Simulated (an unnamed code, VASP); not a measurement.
# Two plane-wave programs on B3C2Br

File INCAR:

```
SYSTEM = B3C2Br
ALGO = Fast
EDIFF = 1E-6
ENCUT = 520
GGA = PE
ISIF = 2
ISMEAR = 0
ISPIN = 2
LASPH = .TRUE.
LCHARG = .FALSE.
LORBIT = 11
LREAL = .FALSE.
LWAVE = .FALSE.
MAGMOM = 0 0 0 1 1 0
NBANDS = 25
NELM = 150
PREC = Accurate
SIGMA = 0.1
```

KPOINTS

```
k-points
0
G
  6 6 4
  0 0 0
```

The input POSCAR:

```
B3C2Br
1.0
    4.1128381800      0.0000000000      0.0000000000
   -2.0564190900      3.5618223400      0.0000000000
    0.0000000000      0.0000000000      6.6031536100
B C Br
3 2 1
Direct
    0.6666666700      0.3333333300      0.3575947000
    0.3333333300      0.6666666700      0.6424053000
    0.0000000000      0.0000000000      0.5000000000
    0.6666666700      0.3333333300      0.7436280300
    0.3333333300      0.6666666700      0.2563719700
    0.0000000000      0.0000000000      0.0000000000
```

Input for the unnamed code:

```yaml
crystal:
  lattice:
    - [4.11283818, 0.0, 0.0]
    - [-2.05641909, 3.56182234, 0.0]
    - [0.0, 0.0, 6.60315361]
  atoms:
    - { symbol: B, position: [0.66666667, 0.33333333, 0.3575947] }
    - { symbol: B, position: [0.33333333, 0.66666667, 0.6424053] }
    - { symbol: B, position: [0.0, 0.0, 0.5] }
    - { symbol: C, position: [0.66666667, 0.33333333, 0.74362803], spin: 1.0 }
    - { symbol: C, position: [0.33333333, 0.66666667, 0.25637197], spin: 1.0 }
    - { symbol: Br, position: [0.0, 0.0, 0.0] }
basis:
  ecutwfc: 420
kpoints:
  mp_grid: { grid: [6, 6, 4] }
hamiltonian:
  xc: pbe
scf:
  occupations: { method: gaussian, width: 0.1 }
  lower_state_search: "off"
output:
  forces: true
  stress: true
  eigenvalues: true
  populations: true
magnetization:
  spin_polarized: true
```

Change from the starting cell: species swapped into the Li3LaBi2 type (P-3m1, No. 164).

Alike in both runs: task single point; functional PBE; k mesh 6 × 6 × 4; occupations gaussian, width 0.1 eV; collinear spin.

|  | VASP | unnamed code |
| --- | --- | --- |
| version | VASP 6.6.1 | unnamed code |
| potentials or method | VASP PAW PBE potentials, release 64 (B, C, Br) | scalar-relativistic, plane waves, PAW |
| plane-wave cutoff (eV) | 520 | 420 |
| valence electrons in the cell | 24 | 24 |

```csv
,VASP,unnamed code,unnamed code less VASP
gap on the k mesh at the Fermi level (eV),none,none,-
pressure (GPa),-22.2,-22.1,+0.01
"traceless stress, the component that is largest in VASP (GPa)",11.43,11.42,-0.010
rms of the force components (eV/Å),0.471,0.471,+0.0001
net moment per atom (μB),0.00,0.00,-0.001
```

Atom by atom the forces differ by 0.000 eV/Å (rms over components). A gap of «none» marks a metal or a gap that the smearing closes. With one functional, cell and mesh, what is left measures potentials, basis and numerics. The unnamed code's warnings: seeded moment not kept.

Cost of the runs:

- unnamed code: 9.8 s of wall time on 1 thread of an Arm Neoverse V2, started by `dft run input.yaml --threads 1 --pin off --max-ram 2560MiB --backend cpu --events-out ev --progress --plain --runs-dir out`.

Each run was timed once on a host shared with other jobs, which can slow it. A time includes anything else that the run computed. The unnamed code was a development build.
